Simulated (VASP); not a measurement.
# CaO (Fm-3m) in VASP: settings compared

The runs below take CaO through single point, with LDA, PBEsol.

Everything below comes from runs of VASP 6.6.1. Logs are shortened: lines on timing, memory, paths and dates and some standing lists are left out, and cuts for length are marked.

### 1 The cell of the first run

Symmetry: Fm-3m, No. 225, cubic system. The conventional cell has a = 4.795 Å, b = 4.795 Å, c = 4.795 Å, α = 90.00°, β = 90.00°, γ = 90.00°. Ca (site symmetry m-3m) has 6 O at 2.40 Å within 3.2 Å. Within 3.2 Å of O (site symmetry m-3m) lie 6 Ca at 2.40 Å.

### 2 Single point, LDA

File INCAR:

```
SYSTEM = CaO
PREC     = Accurate       ! precision mode
ENCUT    = 520            ! plane-wave cutoff, eV
EDIFF    = 1E-6           ! SCF threshold, eV
ISMEAR   = 0              ! smearing method
SIGMA    = 0.01           ! smearing width, eV
LREAL    = .False.        ! projectors in reciprocal space
LASPH    = .True.         ! aspherical terms in the spheres
NELM     = 100            ! most SCF steps
ALGO     = Normal         ! electronic algorithm
ISIF     = 2              ! what is computed and relaxed
LWAVE    = .False.        ! write WAVECAR
LCHARG   = .True.         ! write CHGCAR
LELF     = .True.         ! ELF
LVHAR    = .True.       
NBANDS   = 15             ! bands
```

File KPOINTS:

```
regular mesh
0
Gamma
  4 4 4
  0 0 0
```

File POSCAR:

```
CaO
1.0
    0.0000000000      2.3975473901      2.3975473901
    2.3975473901      0.0000000000      2.3975473901
    2.3975473901      2.3975473901      0.0000000000
Ca O
1 1
Direct
    0.0000000000      0.0000000000      0.0000000000
    0.5000000000      0.5000000000      0.5000000000
```

Potentials or basis: VASP PAW LDA potentials, release 64 (Ca_sv, O).

Started as:

```sh
$ cat potpaw_LDA.64/Ca_sv/POTCAR potpaw_LDA.64/O/POTCAR > POTCAR
$ mpirun -np 1 vasp_std > vasp.out
```

OUTCAR:

```text
SYSTEM = CaO
   PREC = Accurate
   ENCUT = 520
   EDIFF = 1E-6
   ISMEAR = 0
   LREAL = .False.
   LASPH = .True.
   NELM = 100
   ISIF = 2

 ion  position               nearest neighbor table
   1  0.000  0.000  0.000-   2 2.40   2 2.40   2 2.40   2 2.40   2 2.40   2 2.40
   2  0.500  0.500  0.500-   1 2.40   1 2.40   1 2.40   1 2.40   1 2.40   1 2.40

  LATTYP: Found a face centered cubic cell.
 ALAT       =     4.7950947802

  Lattice vectors:

 A1 = (   0.0000000000,   2.3975473901,   2.3975473901)
 A2 = (   2.3975473901,   0.0000000000,   2.3975473901)
 A3 = (   2.3975473901,   2.3975473901,   0.0000000000)

Analysis of symmetry for initial positions (statically):
=====================================================================
 Subroutine PRICEL returns:
 Original cell was already a primitive cell.

 Routine SETGRP: Setting up the symmetry group for a
 face centered cubic supercell.

 Subroutine GETGRP returns: Found 48 space group operations
 (whereof 48 operations were pure point group operations)
 out of a pool of 48 trial point group operations.

The static configuration has the point symmetry O_h .

Analysis of symmetry for dynamics (positions and initial velocities):
=====================================================================
 Subroutine PRICEL returns:
 Original cell was already a primitive cell.

 Routine SETGRP: Setting up the symmetry group for a
 face centered cubic supercell.

 Subroutine GETGRP returns: Found 48 space group operations
 (whereof 48 operations were pure point group operations)
 out of a pool of 48 trial point group operations.

The dynamic configuration has the point symmetry O_h .

 Subroutine INISYM returns: Found 48 space group operations
 (whereof 48 operations are pure point group operations),
 and found     1 'primitive' translations

----------------------------------------------------------------------------------------

                                     Primitive cell

  volume of cell :      27.5633

  direct lattice vectors                    reciprocal lattice vectors
     0.000000000  2.397547390  2.397547390    -0.208546451  0.208546451  0.208546451
     2.397547390  0.000000000  2.397547390     0.208546451 -0.208546451  0.208546451
     2.397547390  2.397547390  0.000000000     0.208546451  0.208546451 -0.208546451

  length of vectors
     3.390644036  3.390644036  3.390644036     0.361213049  0.361213049  0.361213049

  position of ions in fractional coordinates (direct lattice)
     0.000000000  0.000000000  0.000000000
     0.500000000  0.500000000  0.500000000

  ion indices of the primitive-cell ions
   primitive index   ion index
                 1           1
                 2           2

[... 71 lines left out ...]
   IALGO  =     38    algorithm
   IMIX   =      4    mixing-type and parameters
     AMIX     =   0.40;   BMIX     =  1.00
     AMIX_MAG =   1.60;   BMIX_MAG =  1.00
  volume/ion in A,a.u.               =      13.78        93.00
  Fermi-wavevector in a.u.,A,eV,Ry     =   1.365644  2.580694 25.374656  1.864985
  Thomas-Fermi vector in A             =   2.491855
   LORBIT       =      0    0 simple, 1 ext, 2 COOP (PROOUT), +10 PAW based schemes
   GGA     = CA    functional components
   LHFCALC =     F    Hartree Fock is set to
   AEXX    =    0.0000 exact exchange contribution
   IVDW    =     0    specifies the selected vdW correction
   LEPSILON=     F    determine dielectric tensor
   LRPA    =     F    only Hartree local field effects (RPA)
 non-spin polarized calculation
 Gauss-broadening in eV      SIGMA  =   0.01
  energy-cutoff  :      520.00
  volume of cell :       27.56
 maximum number of plane-waves:       754
 NGX is ok and might be reduce to    28

 number of electron      15.9999997 magnetization

 Free energy of the ion-electron system (eV)
  ---------------------------------------------------
  ext. energy  EPLUGINS =         0.00000000
  ---------------------------------------------------
  free energy    TOTEN  =       -14.19461215 eV

  energy without entropy =      -14.19461215  energy(sigma->0) =      -14.19461215

 E-fermi :   2.2357     XC(G=0): -11.0634

 val. band max:        2.0628085430   @ k =   0.0000   0.0000   0.0000
 cond. band min:       5.5096808144   @ k =   0.5000   0.5000   0.0000
 fundamental gap:      3.4468722714
 Fermi energy:         2.2357060632

 k-point     1 :       0.0000    0.0000    0.0000
  band No.  band energies     occupation
      1     -34.9799      2.00000
      2     -16.0217      2.00000
      3     -16.0217      2.00000
      4     -16.0217      2.00000
      5     -13.1593      2.00000
      6       2.0628      2.00000
      7       2.0628      2.00000
      8       2.0628      2.00000
      9       6.6769      0.00000
     10       8.1791      0.00000
     11       8.1791      0.00000
     12       8.1791      0.00000
     13       9.7522      0.00000
     14       9.7522      0.00000
[... 113 lines left out ...]
      2     -16.4838      2.00000
      3     -16.4767      2.00000
      4     -16.4767      2.00000
      5     -12.4855      2.00000
      6       0.7335      2.00000
      7       0.9856      2.00000
      8       0.9856      2.00000
      9       8.2706      0.00000
     10       8.2706      0.00000
     11      10.4770      0.00000
     12      11.6449      0.00000
     13      12.0836      0.00000
     14      15.7415      0.00000
     15      16.1560      0.00000

------------------------ aborting loop because EDIFF is reached ----------------------------------------

  FORCE on cell =-STRESS in cart. coord.  units (eV):
  Direction    XX          YY          ZZ          XY          YZ          ZX
  --------------------------------------------------------------------------------------
  -------------------------------------------------------------------------------------
  Total       -0.9342636     -0.9342636     -0.9342636     -0.0000000      0.0000000     -0.0000000
  in kB      -54.3060763    -54.3060763    -54.3060763     -0.0000000      0.0000000     -0.0000000
  external PRESSURE =     -54.3060763 kB  Pullay stress =       0.0000000 kB

 VOLUME and BASIS-vectors are now :
 -----------------------------------------------------------------------------
  energy-cutoff  :      520.00
  volume of cell :       27.56
      direct lattice vectors                 reciprocal lattice vectors
     0.000000000  2.397547390  2.397547390    -0.208546451  0.208546451  0.208546451
     2.397547390  0.000000000  2.397547390     0.208546451 -0.208546451  0.208546451
     2.397547390  2.397547390  0.000000000     0.208546451  0.208546451 -0.208546451

 POSITION                                       TOTAL-FORCE (eV/Angst)
 -----------------------------------------------------------------------------------
      0.00000      0.00000      0.00000        -0.000000     -0.000000     -0.000000
      2.39755      2.39755      2.39755         0.000000      0.000000      0.000000
 -----------------------------------------------------------------------------------
    total drift:                                0.000000      0.000000      0.000000

  FREE ENERGIE OF THE ION-ELECTRON SYSTEM (eV)
  ---------------------------------------------------
  free  energy   TOTEN  =       -14.1946121532 eV

  energy  without entropy=      -14.1946121532  energy(sigma->0) =      -14.19461215
```

OSZICAR:

```text
N       E                     dE             d eps       ncg     rms          rms(c)
DAV:   1     0.117615850371E+03    0.11762E+03   -0.84581E+03   240   0.109E+03
DAV:   2    -0.113164519769E+02   -0.12893E+03   -0.12154E+03   303   0.276E+02
DAV:   3    -0.157990492074E+02   -0.44826E+01   -0.44560E+01   282   0.549E+01
DAV:   4    -0.158996106484E+02   -0.10056E+00   -0.10054E+00   343   0.783E+00
DAV:   5    -0.159014401763E+02   -0.18295E-02   -0.18295E-02   254   0.943E-01    0.844E+00
DAV:   6    -0.143464490713E+02    0.15550E+01   -0.48616E+00   262   0.213E+01    0.369E+00
DAV:   7    -0.142303295615E+02    0.11612E+00   -0.41465E-01   275   0.665E+00    0.182E+00
DAV:   8    -0.141956163653E+02    0.34713E-01   -0.81745E-02   296   0.293E+00    0.388E-01
DAV:   9    -0.141945038350E+02    0.11125E-02   -0.41450E-03   262   0.513E-01    0.975E-02
DAV:  10    -0.141946243144E+02   -0.12048E-03   -0.22947E-04   320   0.150E-01    0.341E-02
DAV:  11    -0.141946124753E+02    0.11839E-04   -0.15630E-05   324   0.477E-02    0.651E-03
DAV:  12    -0.141946121532E+02    0.32213E-06   -0.31961E-06   310   0.157E-02
   1 F= -.14194612E+02 E0= -.14194612E+02  d E =-.394730-133
```

stdout:

```text
POSCAR found type information on POSCAR CaO
 POSCAR found :  2 types and       2 ions
 scaLAPACK will be used
 LDA part: xc-table for (Slater(with rela. corr.)+CA(PZ))
 , standard interpolation
 POSCAR, INCAR and KPOINTS ok, starting setup
 FFT: planning ... GRIDC
 FFT: planning ... GRID_SOFT
 FFT: planning ... GRID
 WAVECAR not read
 entering main loop
```

It took 4.3 s on 1 thread of Intel Xeon Platinum 8488C (Sapphire Rapids), shared host; peak memory 0.14 GiB.

What came out:

```yaml
Free_energy: -14.1946 eV
Pressure: -5.4 GPa
Band_gap_on_the_k_mesh: 3.45 eV (least direct gap 3.82 eV)
```

Caveat: the k points lie up to 0.57 Å⁻¹ apart.

### 3 Single point, PBEsol

File INCAR:

```
PREC = Accurate ; ENCUT = 520
EDIFF = 1E-6 ; ISMEAR = 0
SIGMA = 0.01 ; LREAL = False
LASPH = True ; NELM = 100
ALGO = Normal ; ISIF = 2
LWAVE = False ; LCHARG = False
GGA = PS ; NBANDS = 15
```

File KPOINTS:

```
Automatic mesh
0
Gamma
  6 6 6
```

POSCAR is that of step 2.

Potentials or basis: VASP PAW PBE potentials, release 64 (Ca_sv, O).

Started as:

```sh
$ cat potpaw_PBE.64/Ca_sv/POTCAR potpaw_PBE.64/O/POTCAR > POTCAR
$ mpirun -np 1 vasp_std > vasp.out
```

It took 6.7 s on 1 thread of Intel Xeon Platinum 8488C (Sapphire Rapids), shared host; peak memory 0.15 GiB.

The run converged. Its results:

| Item | Value |
| --- | --- |
| Free energy | -13.4102 eV |
| Pressure | -1.4 GPa |
| Band gap on the k mesh | 3.53 eV (least direct gap 3.91 eV) |

Levels at points of the mesh, in eV from the valence-band top:
```
           k point  band 4  band 5  band 6  band 7  band 8  band 9  band 10  band 11  band 12  band 13
(0.00, 0.00, 0.00)  -18.19  -15.46    0.00    0.00    0.00    4.62     6.21     6.21     6.21     7.76
(0.50, 0.00, 0.00)  -18.25  -14.19   -2.71   -1.23   -1.23    7.05     8.38     8.41     8.41    10.53
(0.50, 0.50, 0.00)  -18.44  -15.21   -1.32   -0.38   -0.38    3.53     8.09     8.97     9.64     9.64
```

Caveat: the PAW data sets were made with another functional, which shifts forces and pressure a little.
